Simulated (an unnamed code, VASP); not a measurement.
One calculation of BiTe, two programs

```xyz
2
Lattice="0.0000 3.2931 3.1492 3.2931 0.0000 3.1492 3.2931 3.2931 0.0000" Properties=species:S:1:pos:R:3 pbc="T T T"
Bi    0.0000    0.0000    0.0000
Te    3.2931    3.2931    3.1492
```

Change from the starting cell: strain +0.030 along x and y, -0.015 along z, atoms carried along.

Alike in both runs: task single point; functional PBEsol; k mesh 16 × 16 × 16; occupations gaussian, width 0.15 eV; no spin polarisation.

|  | VASP | unnamed code |
| --- | --- | --- |
| version | VASP 6.6.1 | unnamed code |
| potentials or method | VASP PAW PBE potentials, release 64 (Bi_d, Te) | scalar-relativistic, plane waves, PAW |
| plane-wave cutoff (eV) | 500 | 420 |
| valence electrons in the cell | 21 | 31 |

VASP gave:

| Item | Value |
| --- | --- |
| gap on the k mesh at the Fermi level (eV) | none |
| pressure (GPa) | -1.9 |
| traceless stress, the component that is largest in VASP (GPa) | 2.51 |

What did the unnamed code give for the same quantities?

gap on the k mesh at the Fermi level (eV): none; pressure (GPa): -1.9; traceless stress, the component that is largest in VASP (GPa): 2.50.

VASP's potentials were made for PBE, not for PBEsol. A gap of «none» marks a metal or a gap that the smearing closes. With one functional, cell and mesh, what is left measures potentials, basis and numerics. VASP's potentials hold 21 valence electrons a cell and the unnamed code's 31, so a difference there can come from the potentials and not from the codes.

Spin-orbit coupling is off throughout.

Time and hardware:

- unnamed code: 9.1 s of wall time on 2 threads of an Intel Xeon 6975P-C (Granite Rapids), started by `dft run input.yaml --threads 2 --pin off --max-ram 5120MiB --backend cpu --events-out ev --progress --plain --runs-dir out`.

Each run was timed once on a shared host, so it is rough. A run may also have computed things that aren't shown. The unnamed code was a development build.
